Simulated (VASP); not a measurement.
# InP (P1) in VASP: single point with r2SCAN

Aim: the single point of InP with r2SCAN.

Program: VASP 6.6.1. These are calculated values, not measurements. Logs are shortened: lines on timing, memory, paths and dates and some standing lists are left out, and cuts for length are marked.

### Step 1. The cell of the first run

The typed cell holds 16 atoms: a = 6.827 Å, b = 6.827 Å, c = 6.827 Å, α = 90.00°, β = 90.00°, γ = 90.00°.

### Step 2. Single point, r2SCAN

POSCAR reads:

```
InP
1.0
    6.8268301118      0.0000000000      0.0000000000
    0.0000000000      6.8268301118      0.0000000000
    0.0000000000      0.0000000000      6.8268301118
In P
8 8
Direct
    0.0048587704      0.0118880943     -0.0087443219
    0.0084890057     -0.0188399298      0.5078252927
   -0.0111099879      0.4993204671     -0.0120429246
    0.0121916026      0.5171552451      0.5038792446
    0.4933837440     -0.0126161042      0.0188132703
    0.5010574372      0.0203397474      0.5197825260
    0.4834357888      0.4869180785     -0.0105187911
    0.4990654439      0.4820557925      0.4777798695
    0.2483794048      0.2639758088      0.2793444349
    0.2632378381      0.2741043748      0.7319017638
    0.2634383705      0.7818177562      0.2396428464
    0.1874354538      0.7636636498      0.7265197638
    0.7813352482      0.2296007040      0.2252717549
    0.7488588285      0.2563803363      0.7577891811
    0.7420796939      0.7353477262      0.2549830553
    0.7972194871      0.7461855527      0.7965048069
```

INCAR.step1 reads:

```
SYSTEM = InP
ALGO = Normal ; EDIFF = 1E-4
ENCUT = 520 ; GGA = PE
ISMEAR = -1 ; LASPH = .True.
LCHARG = .False. ; LREAL = Auto
LWAVE = .True. ; NBANDS = 86
NELM = 60 ; PREC = Accurate
SIGMA = 0.112
```

INCAR.step2 reads:

```
SYSTEM = InP
ALGO = Normal ; EDIFF = 1E-6
ENCUT = 520 ; ISIF = 2
ISMEAR = -1 ; ISTART = 1
LASPH = .True. ; LCHARG = .False.
LMIXTAU = .True. ; LREAL = Auto
LWAVE = .False. ; METAGGA = R2SCAN
NBANDS = 86 ; NELM = 60
PREC = Accurate ; SIGMA = 0.112
```

KPOINTS reads:

```
k-points
0
Gamma
  2 2 2
  0 0 0
```

Potentials or basis: VASP PAW PBE potentials, release 64 (In_d, P).

The run is started by

```bash
cat potpaw_PBE.64/In_d/POTCAR potpaw_PBE.64/P/POTCAR > POTCAR
cp INCAR.step1 INCAR
mpirun -np 1 vasp_std > vasp.out
cp INCAR.step2 INCAR
mpirun -np 1 vasp_std > vasp.out
```

OUTCAR:

```text
SYSTEM = InP
   EDIFF = 1E-6
   ENCUT = 520
   ISIF = 2
   ISMEAR = -1
   ISTART = 1
   LASPH = .True.
   LREAL = Auto
   METAGGA = R2SCAN
   NELM = 60
   PREC = Accurate

 ion  position               nearest neighbor table
   1  0.005  0.012  0.991-  16 2.66  13 2.66  12 2.77  14 2.89  11 2.91  10 3.07   9 3.10  15 3.17
                             2 3.31   3 3.33   5 3.34   5 3.50   3 3.50   2 3.53
   2  0.008  0.981  0.508-  12 2.43  11 2.87  16 2.92   9 2.97  13 3.00  15 3.02  10 3.06  14 3.10
                             4 3.17   1 3.31   6 3.37   6 3.48   1 3.53   4 3.66
   3  0.989  0.499  0.988-  16 2.50  14 2.81  13 2.83  12 2.88  15 2.96  10 2.99   9 3.11  11 3.19
                             4 3.31   1 3.33   7 3.38   7 3.45   1 3.50   4 3.53
   4  0.012  0.517  0.504-  12 2.56   9 2.82  10 2.85  15 2.92  16 2.93  14 3.07  11 3.08  13 3.16
                             2 3.17   3 3.31   8 3.34   8 3.52   3 3.53   2 3.66
   5  0.493  0.987  0.019-  11 2.59  15 2.91  13 2.93  16 3.05   9 3.09  14 3.10  10 3.18  12 3.27
                             1 3.34   6 3.41   7 3.42   7 3.42   6 3.43   1 3.50
   6  0.501  0.020  0.520-  10 2.78  14 2.85   9 2.90  11 2.99  12 3.11  13 3.12  15 3.12   8 3.17
                            16 3.34   2 3.37   5 3.41   5 3.43   2 3.48   8 3.69
   7  0.483  0.487  0.989-  10 2.73  14 2.87   9 2.97  11 3.04  15 3.05  16 3.08  13 3.13  12 3.30
                             8 3.34   3 3.38   5 3.42   5 3.42   3 3.45   8 3.50
   8  0.499  0.482  0.478-   9 2.64  10 2.76  15 2.84  14 2.99  11 3.07  13 3.11   6 3.17  12 3.33
                             7 3.34   4 3.34  16 3.48   7 3.50   4 3.52   6 3.69
   9  0.248  0.264  0.279-   8 2.64   4 2.82   6 2.90   7 2.97   2 2.97   5 3.09   1 3.10   3 3.11

  10  0.263  0.274  0.732-   7 2.73   8 2.76   6 2.78   4 2.85   3 2.99   2 3.06   1 3.07   5 3.18

  11  0.263  0.782  0.240-   5 2.59   2 2.87   1 2.91   6 2.99   7 3.04   8 3.07   4 3.08   3 3.19

  12  0.187  0.764  0.727-   2 2.43   4 2.56  16 2.71   1 2.77   3 2.88   6 3.11   5 3.27   7 3.30
                             8 3.33
  13  0.781  0.230  0.225-   1 2.66   3 2.83   5 2.93   2 3.00   8 3.11   6 3.12   7 3.13   4 3.16

  14  0.749  0.256  0.758-   3 2.81   6 2.85   7 2.87   1 2.89   8 2.99   4 3.07   2 3.10   5 3.10

  15  0.742  0.735  0.255-   8 2.84   5 2.91   4 2.92   3 2.96   2 3.02   7 3.05   6 3.12   1 3.17

  16  0.797  0.746  0.797-   3 2.50   1 2.66  12 2.71   2 2.92   4 2.93   5 3.05   7 3.08   6 3.34
                             8 3.48

  LATTYP: Found a simple cubic cell.
 ALAT       =     6.8268301118

  Lattice vectors:

 A1 = (   6.8268301118,   0.0000000000,   0.0000000000)
 A2 = (   0.0000000000,   6.8268301118,   0.0000000000)
 A3 = (   0.0000000000,   0.0000000000,   6.8268301118)

Analysis of symmetry for initial positions (statically):
=====================================================================
 Subroutine PRICEL returns:
 Original cell was already a primitive cell.

 Routine SETGRP: Setting up the symmetry group for a
 simple cubic supercell.

 Subroutine GETGRP returns: Found  1 space group operations
 (whereof  1 operations were pure point group operations)
 out of a pool of 48 trial point group operations.

The static configuration has the point symmetry C_1 .

Analysis of symmetry for dynamics (positions and initial velocities):
=====================================================================
 Subroutine PRICEL returns:
 Original cell was already a primitive cell.

 Routine SETGRP: Setting up the symmetry group for a
 simple cubic supercell.

 Subroutine GETGRP returns: Found  1 space group operations
 (whereof  1 operations were pure point group operations)
 out of a pool of 48 trial point group operations.

The dynamic configuration has the point symmetry C_1 .

 Subroutine INISYM returns: Found  1 space group operations
 (whereof  1 operations are pure point group operations),
 and found     1 'primitive' translations

----------------------------------------------------------------------------------------

                                     Primitive cell

  volume of cell :     318.1686

  direct lattice vectors                    reciprocal lattice vectors
     6.826830112  0.000000000  0.000000000     0.146480868  0.000000000  0.000000000
     0.000000000  6.826830112  0.000000000     0.000000000  0.146480868  0.000000000
     0.000000000  0.000000000  6.826830112     0.000000000  0.000000000  0.146480868

  length of vectors
     6.826830112  6.826830112  6.826830112     0.146480868  0.146480868  0.146480868

  position of ions in fractional coordinates (direct lattice)
     0.004858770  0.011888094  0.991255678
     0.008489006  0.981160070  0.507825293
     0.988890012  0.499320467  0.987957075
     0.012191603  0.517155245  0.503879245
     0.493383744  0.987383896  0.018813270
     0.501057437  0.020339747  0.519782526
[... 8 lines left out ...]
     0.742079694  0.735347726  0.254983055
     0.797219487  0.746185553  0.796504807

  ion indices of the primitive-cell ions
   primitive index   ion index
                 1           1
                 2           2
                 3           3
                 4           4
                 5           5
                 6           6
[... 8 lines left out ...]
                15          15
                16          16

----------------------------------------------------------------------------------------

 KPOINTS: k-points

Automatic generation of k-mesh.
 Grid dimensions read from file:
 generate k-points for:    2    2    2

 Generating k-lattice:

  Cartesian coordinates                     Fractional coordinates (reciprocal lattice)
     0.073240434  0.000000000  0.000000000     0.500000000  0.000000000  0.000000000
     0.000000000  0.073240434  0.000000000     0.000000000  0.500000000  0.000000000
     0.000000000  0.000000000  0.073240434     0.000000000  0.000000000  0.500000000

  Length of vectors
     0.073240434  0.073240434  0.073240434

  Shift w.r.t. Gamma in fractional coordinates (k-lattice)
     0.000000000  0.000000000  0.000000000

 Subroutine IBZKPT returns following result:
 ===========================================

 Found      8 irreducible k-points:

 Following reciprocal coordinates:
            Coordinates               Weight
  0.000000  0.000000  0.000000      1.000000
  0.500000  0.000000  0.000000      1.000000
  0.000000  0.500000  0.000000      1.000000
  0.000000  0.000000  0.500000      1.000000
  0.500000  0.500000  0.000000      1.000000
  0.000000  0.500000  0.500000      1.000000
  0.500000  0.000000  0.500000      1.000000
  0.500000  0.500000  0.500000      1.000000
   k-points           NKPTS =      8   k-points in BZ     NKDIM =      8   number of bands    NBANDS=     86
   number of dos      NEDOS =    301   number of ions     NIONS =     16
   total plane-waves  NPLWV = 157464
   dimension x,y,z NGX =    54 NGY =   54 NGZ =   54
   dimension x,y,z NGXF=   108 NGYF=  108 NGZF=  108
   ions per type =               8   8
   NGX,Y,Z   is equivalent  to a cutoff of  13.15, 13.15, 13.15 a.u.
   NGXF,Y,Z  is equivalent  to a cutoff of  26.30, 26.30, 26.30 a.u.
 SYSTEM =  InP
   PREC   = accura    normal or accurate (medium, high low for compatibility)
   ISTART =      1    job   : 0-new  1-cont  2-samecut
   ICHARG =      0    charge: 1-file 2-atom 10-const
   ISPIN  =      1    spin polarized calculation?
   LNONCOLLINEAR =      F non collinear calculations
   LSORBIT =      F    spin-orbit coupling
   LASPH  =      T    aspherical Exc in radial PAW
   ENCUT  =  520.0 eV  38.22 Ry    6.18 a.u.  12.69 12.69 12.69*2*pi/ulx,y,z
   NELM   =     60;   NELMIN=  2; NELMDL=  0     # of ELM steps
   EDIFF  = 0.1E-05   stopping-criterion for ELM
   LREAL  =      T    real-space projection
   EDIFFG = 0.1E-04   stopping-criterion for IOM
   NSW    =      0    number of steps for IOM
   IBRION =     -1    ionic relax: 0-MD 1-quasi-New 2-CG
   NFREE  =      0    steps in history (QN), initial steepest desc. (CG)
   ISIF   =      2    stress and relaxation
   ISYM   =      2    0-nonsym 1-usesym 2-fastsym
   POTIM  = 0.5000    time-step for ionic-motion
   TEBEG  =    0.0;   TEEND  =   0.0 temperature during run
   PSTRESS=    0.0 pullay stress
   NELECT =     144.0000    total number of electrons
   NUPDOWN=      -1.0000    fix difference up-down
   EMIN   =  10.00;   EMAX   =-10.00  energy-range for DOS
   EFERMI =   0.00;   METHOD = LEGACY
   ISMEAR =    -1;   SIGMA  =   0.11  broadening in eV -4-tet -1-fermi 0-gaus
   EFERMI_NEDOS =   21; number of points for ismear=-14 and -15
   IALGO  =     38    algorithm
   IMIX   =      4    mixing-type and parameters
     AMIX     =   0.40;   BMIX     =  1.00
     AMIX_MAG =   1.60;   BMIX_MAG =  1.00
  volume/ion in A,a.u.               =      19.89       134.19
  Fermi-wavevector in a.u.,A,eV,Ry     =   1.256927  2.375247 21.495359  1.579864
  Thomas-Fermi vector in A             =   2.390611
   LORBIT       =      0    0 simple, 1 ext, 2 COOP (PROOUT), +10 PAW based schemes
   METAGGA = R2SCAN    functional components
   LHFCALC =     F    Hartree Fock is set to
   AEXX    =    0.0000 exact exchange contribution
   IVDW    =     0    specifies the selected vdW correction
   LEPSILON=     F    determine dielectric tensor
   LRPA    =     F    only Hartree local field effects (RPA)
 non-spin polarized calculation
  energy-cutoff  :      520.00
  volume of cell :      318.17
 maximum number of plane-waves:      8601
 NGX is ok and might be reduce to    54
   NGX = 25   NGY = 25   NGZ = 25

 number of electron     144.0000009 magnetization

 Free energy of the ion-electron system (eV)
  ---------------------------------------------------
  ext. energy  EPLUGINS =         0.00000000
  ---------------------------------------------------
  free energy    TOTEN  =      -245.59453860 eV

  energy without entropy =     -245.21647506  energy(sigma->0) =     -245.40550683

 E-fermi :   8.2710     XC(G=0): -11.4664

 val. band max:        8.2590582808   @ k =   0.0000   0.0000   0.0000
 cond. band min:       8.2882415160   @ k =   0.5000   0.0000   0.0000
 fundamental gap:      0.0291832352
 Fermi energy:         8.2709750398

 k-point     1 :       0.0000    0.0000    0.0000
  band No.  band energies     occupation
      1      -7.4100      2.00000
      2      -7.2535      2.00000
      3      -7.1958      2.00000
      4      -7.1214      2.00000
      5      -7.0762      2.00000
      6      -7.0683      2.00000
[... 76 lines left out ...]
     83      11.3631      0.00000
     84      11.7467      0.00000

 k-point     2 :       0.5000    0.0000    0.0000
  band No.  band energies     occupation
      1      -7.3969      2.00000
      2      -7.1953      2.00000
      3      -7.1173      2.00000
      4      -7.0915      2.00000
      5      -7.0784      2.00000
      6      -7.0483      2.00000
[... 511 lines left out ...]
     83      10.7999      0.00000
     84      11.1712      0.00000

 k-point     8 :       0.5000    0.5000    0.5000
  band No.  band energies     occupation
      1      -7.3025      2.00000
      2      -7.1167      2.00000
      3      -7.0396      2.00000
      4      -7.0185      2.00000
      5      -7.0083      2.00000
      6      -7.0031      2.00000
[... 76 lines left out ...]
     83      12.2090      0.00000
     84      12.2299      0.00000
 [bands above 84 left out]

------------------------ aborting loop because EDIFF is reached ----------------------------------------

  FORCE on cell =-STRESS in cart. coord.  units (eV):
  Direction    XX          YY          ZZ          XY          YZ          ZX
  --------------------------------------------------------------------------------------
  -------------------------------------------------------------------------------------
  Total        5.9381348     10.9915936      8.3778977     -0.9404062     -0.4822324      3.2660545
  in kB       29.9022140     55.3495327     42.1879428     -4.7355318     -2.4283411     16.4466224
  external PRESSURE =      42.4798965 kB  Pullay stress =       0.0000000 kB

 VOLUME and BASIS-vectors are now :
 -----------------------------------------------------------------------------
  energy-cutoff  :      520.00
  volume of cell :      318.17
      direct lattice vectors                 reciprocal lattice vectors
     6.826830112  0.000000000  0.000000000     0.146480868  0.000000000  0.000000000
     0.000000000  6.826830112  0.000000000     0.000000000  0.146480868  0.000000000
     0.000000000  0.000000000  6.826830112     0.000000000  0.000000000  0.146480868

 POSITION                                       TOTAL-FORCE (eV/Angst)
 -----------------------------------------------------------------------------------
      0.03317      0.08116      6.76713         0.170140      0.069051      0.474075
      0.05795      6.69821      3.46684        -1.158648      1.588707     -1.505051
      6.75098      3.40878      6.74462         0.516625     -0.588697      1.087299
      0.08323      3.53053      3.43990        -0.699461     -0.982000     -0.818993
      3.36825      6.74070      0.12844         0.615281      0.320708     -0.261267
      3.42063      0.13886      3.54847         0.275088     -0.763577     -0.015957
[... 8 lines left out ...]
      5.06605      5.02009      1.74073        -0.130825     -0.766000      1.264083
      5.44248      5.09408      5.43760        -0.835857      0.562142     -0.212558
 -----------------------------------------------------------------------------------
    total drift:                               -0.027478     -0.004004     -0.033449

  FREE ENERGIE OF THE ION-ELECTRON SYSTEM (eV)
  ---------------------------------------------------
  free  energy   TOTEN  =      -245.5945385950 eV

  energy  without entropy=     -245.2164750607  energy(sigma->0) =     -245.40550683
```

It took 53 min on 1 thread of AMD EPYC 7R43 (Zen 3), shared host; peak memory 0.43 GiB.

Results:

| Item | Value |
| --- | --- |
| Free energy | -245.5945 eV |
| Pressure | 4.2 GPa |
| Largest force | 2.476 eV/Å |
| Band gap on the k mesh | zero (band 72 reaches 8.80 eV, above the bottom of band 73 at 8.13 eV) |

Forces in eV/Å, atoms in the order of the input:
```
In   0.170  0.069  0.474
In  -1.159  1.589 -1.505
In   0.517 -0.589  1.087
In  -0.699 -0.982 -0.819
In   0.615  0.321 -0.261
In   0.275 -0.764 -0.016
In   0.136  0.216  0.075
In   0.862  0.845  0.005
P   -0.304  0.185  0.110
P   -0.373  0.048  0.592
P   -0.335  0.075 -0.740
P    1.005 -0.158  0.783
P    0.267 -0.562 -0.197
P   -0.011 -0.090 -0.639
P   -0.131 -0.766  1.264
P   -0.836  0.562 -0.213
```

Caveat: the k points lie up to 0.46 Å⁻¹ apart; the PAW data sets were made with another functional, which shifts forces and pressure a little; spin-orbit coupling is left out, which moves the levels of the heavy elements.
